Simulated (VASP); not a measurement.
# HfB (Fm-3m) in VASP: single point with PBE

Aim: the single point of HfB with PBE.

All numbers are computed with VASP 6.6.1; they aren't measurements. Logs are shortened: lines on timing, memory, paths and dates and some standing lists are left out, and cuts for length are marked.

## (1) The cell of the first run

It takes space group Fm-3m (No. 225, cubic). Conventional cell: a = 4.620 Å, b = 4.620 Å, c = 4.620 Å, α = 90.00°, β = 90.00°, γ = 90.00°. Hf (site symmetry m-3m) has 6 B at 2.31 Å within 3.1 Å. Within 3.1 Å of B (site symmetry m-3m) lie 6 Hf at 2.31 Å.

## (2) Single point, PBE

INCAR

```
ALGO = Normal
EDIFF = 1E-6
ENCUT = 500
GGA = PE
GGA_COMPAT = F
ISIF = 2
ISMEAR = 0
ISYM = 0
LASPH = T
LCHARG = F
LREAL = F
LWAVE = F
NBANDS = 66
NELM = 120
PREC = Accurate
SIGMA = 0.1
```

KPOINTS

```
Automatic mesh
0
Gamma
  2 2 2
  0.5 0.5 0.5
```

POSCAR

```
HfB
1.0
   -4.6200000000      4.6200000000      0.0000000000
   -4.6200000000      0.0000000000      4.6200000000
    0.0000000000      4.6200000000      4.6200000000
Hf B
8 8
Direct
    0.7500000000      0.7500000000      0.7500000000
    0.2500000000      0.7500000000      0.7500000000
    0.7500000000      0.2500000000      0.7500000000
    0.7500000000      0.7500000000      0.2500000000
    0.2500000000      0.2500000000      0.7500000000
    0.2500000000      0.7500000000      0.2500000000
    0.7500000000      0.2500000000      0.2500000000
    0.2500000000      0.2500000000      0.2500000000
    0.0000000000      0.0000000000      0.0000000000
    0.5000000000      0.0000000000      0.0000000000
    0.0000000000      0.5000000000      0.0000000000
    0.0000000000      0.0000000000      0.5000000000
    0.5000000000      0.5000000000      0.0000000000
    0.5000000000      0.0000000000      0.5000000000
    0.0000000000      0.5000000000      0.5000000000
    0.5000000000      0.5000000000      0.5000000000
```

Potentials or basis: VASP PAW PBE potentials, release 64 (Hf_pv, B).

Command:

```
cat potpaw_PBE.64/Hf_pv/POTCAR potpaw_PBE.64/B/POTCAR > POTCAR
mpirun -np 1 vasp_std > vasp.out
```

OUTCAR:

```text
EDIFF = 1E-6
   ENCUT = 500
   GGA = PE
   ISIF = 2
   ISMEAR = 0
   ISYM = 0
   LASPH = T
   LREAL = F
   NELM = 120
   PREC = Accurate

 ion  position               nearest neighbor table
   1  0.750  0.750  0.750-  10 2.31  11 2.31  12 2.31  13 2.31  14 2.31  15 2.31   2 3.27   3 3.27
                             4 3.27   4 3.27   6 3.27   7 3.27   3 3.27   5 3.27   7 3.27   2 3.27
   2  0.250  0.750  0.750-   9 2.31  11 2.31  12 2.31  13 2.31  14 2.31  16 2.31   1 3.27   5 3.27
                             6 3.27   4 3.27   6 3.27   8 3.27   3 3.27   5 3.27   8 3.27   1 3.27
   3  0.750  0.250  0.750-   9 2.31  10 2.31  12 2.31  13 2.31  15 2.31  16 2.31   1 3.27   5 3.27
                             7 3.27   4 3.27   7 3.27   8 3.27   1 3.27   2 3.27   4 3.27   2 3.27
   4  0.750  0.750  0.250-   9 2.31  10 2.31  11 2.31  14 2.31  15 2.31  16 2.31   1 3.27   6 3.27
                             7 3.27   1 3.27   2 3.27   3 3.27   3 3.27   7 3.27   8 3.27   2 3.27
   5  0.250  0.250  0.750-   9 2.31  10 2.31  11 2.31  14 2.31  15 2.31  16 2.31   2 3.27   3 3.27
                             8 3.27   6 3.27   7 3.27   8 3.27   1 3.27   2 3.27   6 3.27   1 3.27
   6  0.250  0.750  0.250-   9 2.31  10 2.31  12 2.31  13 2.31  15 2.31  16 2.31   2 3.27   4 3.27
                             8 3.27   1 3.27   2 3.27   5 3.27   5 3.27   7 3.27   8 3.27   1 3.27
   7  0.750  0.250  0.250-   9 2.31  11 2.31  12 2.31  13 2.31  14 2.31  16 2.31   3 3.27   4 3.27
                             8 3.27   1 3.27   3 3.27   5 3.27   1 3.27   4 3.27   6 3.27   5 3.27
   8  0.250  0.250  0.250-  10 2.31  11 2.31  12 2.31  13 2.31  14 2.31  15 2.31   5 3.27   6 3.27
                             7 3.27   2 3.27   3 3.27   5 3.27   2 3.27   4 3.27   6 3.27   3 3.27
   9  0.000  0.000  0.000-   2 2.31   3 2.31   4 2.31   5 2.31   6 2.31   7 2.31
  10  0.500  0.000  0.000-   1 2.31   3 2.31   4 2.31   5 2.31   6 2.31   8 2.31
  11  0.000  0.500  0.000-   1 2.31   2 2.31   4 2.31   5 2.31   7 2.31   8 2.31
  12  0.000  0.000  0.500-   1 2.31   2 2.31   3 2.31   6 2.31   7 2.31   8 2.31
  13  0.500  0.500  0.000-   1 2.31   2 2.31   3 2.31   6 2.31   7 2.31   8 2.31
  14  0.500  0.000  0.500-   1 2.31   2 2.31   4 2.31   5 2.31   7 2.31   8 2.31
  15  0.000  0.500  0.500-   1 2.31   3 2.31   4 2.31   5 2.31   6 2.31   8 2.31
  16  0.500  0.500  0.500-   2 2.31   3 2.31   4 2.31   5 2.31   6 2.31   7 2.31

IMPORTANT INFORMATION: All symmetrisations will be switched off!
NOSYMM: (Re-)initialisation of all symmetry stuff for point group C_1.

----------------------------------------------------------------------------------------

                                     Primitive cell

  volume of cell :     197.2223

  direct lattice vectors                    reciprocal lattice vectors
    -4.620000000  4.620000000  0.000000000    -0.108225108  0.108225108 -0.108225108
    -4.620000000  0.000000000  4.620000000    -0.108225108 -0.108225108  0.108225108
     0.000000000  4.620000000  4.620000000     0.108225108  0.108225108  0.108225108

  length of vectors
     6.533666658  6.533666658  6.533666658     0.187451386  0.187451386  0.187451386

  position of ions in fractional coordinates (direct lattice)
     0.750000000  0.750000000  0.750000000
     0.250000000  0.750000000  0.750000000
     0.750000000  0.250000000  0.750000000
     0.750000000  0.750000000  0.250000000
     0.250000000  0.250000000  0.750000000
     0.250000000  0.750000000  0.250000000
[... 8 lines left out ...]
     0.000000000  0.500000000  0.500000000
     0.500000000  0.500000000  0.500000000

  ion indices of the primitive-cell ions
   primitive index   ion index
                 1           1
                 2           2
                 3           3
                 4           4
                 5           5
                 6           6
[... 8 lines left out ...]
                15          15
                16          16

----------------------------------------------------------------------------------------

 KPOINTS: Automatic mesh

Automatic generation of k-mesh.
 Grid dimensions read from file:
 generate k-points for:    2    2    2

 Generating k-lattice:

  Cartesian coordinates                     Fractional coordinates (reciprocal lattice)
    -0.054112554  0.054112554 -0.054112554     0.500000000  0.000000000  0.000000000
    -0.054112554 -0.054112554  0.054112554     0.000000000  0.500000000  0.000000000
     0.054112554  0.054112554  0.054112554     0.000000000  0.000000000  0.500000000

  Length of vectors
     0.093725693  0.093725693  0.093725693

  Shift w.r.t. Gamma in fractional coordinates (k-lattice)
     0.500000000  0.500000000  0.500000000

 Subroutine IBZKPT returns following result:
 ===========================================

 Found     16 irreducible k-points:

 Following reciprocal coordinates:
            Coordinates               Weight
  0.250000  0.250000  0.250000      2.000000
  0.250000  0.000000  0.000000      2.000000
  0.000000  0.000000 -0.250000      2.000000
  0.000000  0.250000  0.000000      2.000000
 -0.250000  0.250000  0.250000      2.000000
  0.250000 -0.250000  0.250000      2.000000
[... 8 lines left out ...]
  0.000000  0.250000  0.500000      2.000000
  0.500000  0.250000  0.000000      2.000000
   k-points           NKPTS =     16   k-points in BZ     NKDIM =     16   number of bands    NBANDS=     66
   number of dos      NEDOS =    301   number of ions     NIONS =     16
   total plane-waves  NPLWV = 110592
   dimension x,y,z NGX =    48 NGY =   48 NGZ =   48
   dimension x,y,z NGXF=    96 NGYF=   96 NGZF=   96
   ions per type =               8   8
   NGX,Y,Z   is equivalent  to a cutoff of  12.21, 12.21, 12.21 a.u.
   NGXF,Y,Z  is equivalent  to a cutoff of  24.43, 24.43, 24.43 a.u.
 SYSTEM =  unknown system
   PREC   = accura    normal or accurate (medium, high low for compatibility)
   ISTART =      0    job   : 0-new  1-cont  2-samecut
   ICHARG =      2    charge: 1-file 2-atom 10-const
   ISPIN  =      1    spin polarized calculation?
   LNONCOLLINEAR =      F non collinear calculations
   LSORBIT =      F    spin-orbit coupling
   LASPH  =      T    aspherical Exc in radial PAW
   ENCUT  =  500.0 eV  36.75 Ry    6.06 a.u.  11.91 11.91 11.91*2*pi/ulx,y,z
   NELM   =    120;   NELMIN=  2; NELMDL= -5     # of ELM steps
   EDIFF  = 0.1E-05   stopping-criterion for ELM
   LREAL  =      F    real-space projection
   EDIFFG = 0.1E-04   stopping-criterion for IOM
   NSW    =      0    number of steps for IOM
   IBRION =     -1    ionic relax: 0-MD 1-quasi-New 2-CG
   NFREE  =      0    steps in history (QN), initial steepest desc. (CG)
   ISIF   =      2    stress and relaxation
   ISYM   =      0    0-nonsym 1-usesym 2-fastsym
   POTIM  = 0.5000    time-step for ionic-motion
   TEBEG  =    0.0;   TEEND  =   0.0 temperature during run
   PSTRESS=    0.0 pullay stress
   NELECT =     104.0000    total number of electrons
   NUPDOWN=      -1.0000    fix difference up-down
   EMIN   =  10.00;   EMAX   =-10.00  energy-range for DOS
   EFERMI =   0.00;   METHOD = LEGACY
   ISMEAR =     0;   SIGMA  =   0.10  broadening in eV -4-tet -1-fermi 0-gaus
   EFERMI_NEDOS =   21; number of points for ismear=-14 and -15
   IALGO  =     38    algorithm
   IMIX   =      4    mixing-type and parameters
     AMIX     =   0.40;   BMIX     =  1.00
     AMIX_MAG =   1.60;   BMIX_MAG =  1.00
  volume/ion in A,a.u.               =      12.33        83.18
  Fermi-wavevector in a.u.,A,eV,Ry     =   1.322617  2.499383 23.800871  1.749315
  Thomas-Fermi vector in A             =   2.452285
   LORBIT       =      0    0 simple, 1 ext, 2 COOP (PROOUT), +10 PAW based schemes
   GGA     = PE    functional components
   LHFCALC =     F    Hartree Fock is set to
   AEXX    =    0.0000 exact exchange contribution
   IVDW    =     0    specifies the selected vdW correction
   LEPSILON=     F    determine dielectric tensor
   LRPA    =     F    only Hartree local field effects (RPA)
 non-spin polarized calculation
 Gauss-broadening in eV      SIGMA  =   0.10
  energy-cutoff  :      500.00
  volume of cell :      197.22
 maximum number of plane-waves:      5020
   NGX = 23   NGY = 23   NGZ = 23

 number of electron     104.0000018 magnetization

 Free energy of the ion-electron system (eV)
  ---------------------------------------------------
  ext. energy  EPLUGINS =         0.00000000
  ---------------------------------------------------
  free energy    TOTEN  =      -137.68872105 eV

  energy without entropy =     -137.63564840  energy(sigma->0) =     -137.66218472

 E-fermi :   4.8809     XC(G=0): -12.2989

 val. band max:        4.8124991941   @ k =   0.0000   0.5000  -0.2500
 cond. band min:       5.2214086447   @ k =   0.2500   0.2500  -0.2500
 fundamental gap:      0.4089094506
 Fermi energy:         4.8809369224

 k-point     1 :       0.2500    0.2500    0.2500
  band No.  band energies     occupation
      1     -23.8625      2.00000
      2     -23.8625      2.00000
      3     -23.8625      2.00000
      4     -23.8077      2.00000
      5     -23.7978      2.00000
      6     -23.7978      2.00000
[... 56 lines left out ...]
     63      10.3740      0.00000
     64      10.3740      0.00000

 k-point     2 :       0.2500    0.0000    0.0000
  band No.  band energies     occupation
      1     -23.8625      2.00000
      2     -23.8625      2.00000
      3     -23.8625      2.00000
      4     -23.8077      2.00000
      5     -23.7978      2.00000
      6     -23.7978      2.00000
[... 56 lines left out ...]
     63      10.3740      0.00000
     64      10.3740      0.00000

 k-point     3 :       0.0000    0.0000   -0.2500
  band No.  band energies     occupation
      1     -23.8625      2.00000
      2     -23.8625      2.00000
      3     -23.8625      2.00000
      4     -23.8077      2.00000
      5     -23.7978      2.00000
      6     -23.7978      2.00000
[... 860 lines left out ...]
     63       9.2443      0.00000
     64       9.8622      0.00000

 k-point    16 :       0.5000    0.2500    0.0000
  band No.  band energies     occupation
      1     -23.7597      2.00000
      2     -23.7464      2.00000
      3     -23.7464      2.00000
      4     -23.7291      2.00000
      5     -23.7291      2.00000
      6     -23.6793      2.00000
[... 56 lines left out ...]
     63       9.2443      0.00000
     64       9.8622      0.00000
 [bands above 64 left out]

------------------------ aborting loop because EDIFF is reached ----------------------------------------

  FORCE on cell =-STRESS in cart. coord.  units (eV):
  Direction    XX          YY          ZZ          XY          YZ          ZX
  --------------------------------------------------------------------------------------
  -------------------------------------------------------------------------------------
  Total       37.7042443     37.7042259     37.7042523     -0.0000122      0.0000145     -0.0000109
  in kB      306.2985219    306.2983719    306.2985866     -0.0000993      0.0001180     -0.0000889
  external PRESSURE =     306.2984935 kB  Pullay stress =       0.0000000 kB

 VOLUME and BASIS-vectors are now :
 -----------------------------------------------------------------------------
  energy-cutoff  :      500.00
  volume of cell :      197.22
      direct lattice vectors                 reciprocal lattice vectors
    -4.620000000  4.620000000  0.000000000    -0.108225108  0.108225108 -0.108225108
    -4.620000000  0.000000000  4.620000000    -0.108225108 -0.108225108  0.108225108
     0.000000000  4.620000000  4.620000000     0.108225108  0.108225108  0.108225108

 POSITION                                       TOTAL-FORCE (eV/Angst)
 -----------------------------------------------------------------------------------
     -6.93000      6.93000      6.93000        -0.000028      0.000033      0.000034
     -4.62000      4.62000      6.93000         0.000034     -0.000029     -0.000058
     -4.62000      6.93000      4.62000         0.000036     -0.000057     -0.000029
     -6.93000      4.62000      4.62000         0.000056     -0.000039     -0.000032
     -2.31000      4.62000      4.62000        -0.000058      0.000038      0.000032
     -4.62000      2.31000      4.62000        -0.000036      0.000057      0.000029
[... 8 lines left out ...]
     -2.31000      2.31000      4.62000        -0.000001     -0.000004     -0.000000
     -4.62000      4.62000      4.62000        -0.000004      0.000001      0.000002
 -----------------------------------------------------------------------------------
    total drift:                                0.000001     -0.000002      0.000001

  FREE ENERGIE OF THE ION-ELECTRON SYSTEM (eV)
  ---------------------------------------------------
  free  energy   TOTEN  =      -137.6887210468 eV

  energy  without entropy=     -137.6356484021  energy(sigma->0) =     -137.66218472
```

Wall time 4 min (1 thread of Intel Xeon 8481C, shared host); peak memory 0.39 GiB.

Results:

```yaml
Free_energy: -137.6887 eV
Pressure: 30.6 GPa
Band_gap_on_the_k_mesh: zero (bands 52 and 53 overlap by 1.77 eV)
```

Caveat: the k points lie up to 0.59 Å⁻¹ apart, too coarse for converged energies and pressures of a metal; spin-orbit coupling is left out, which moves the levels of the heavy elements.

The gap in the log of VASP goes by the Fermi energy; the results here count the filled bands.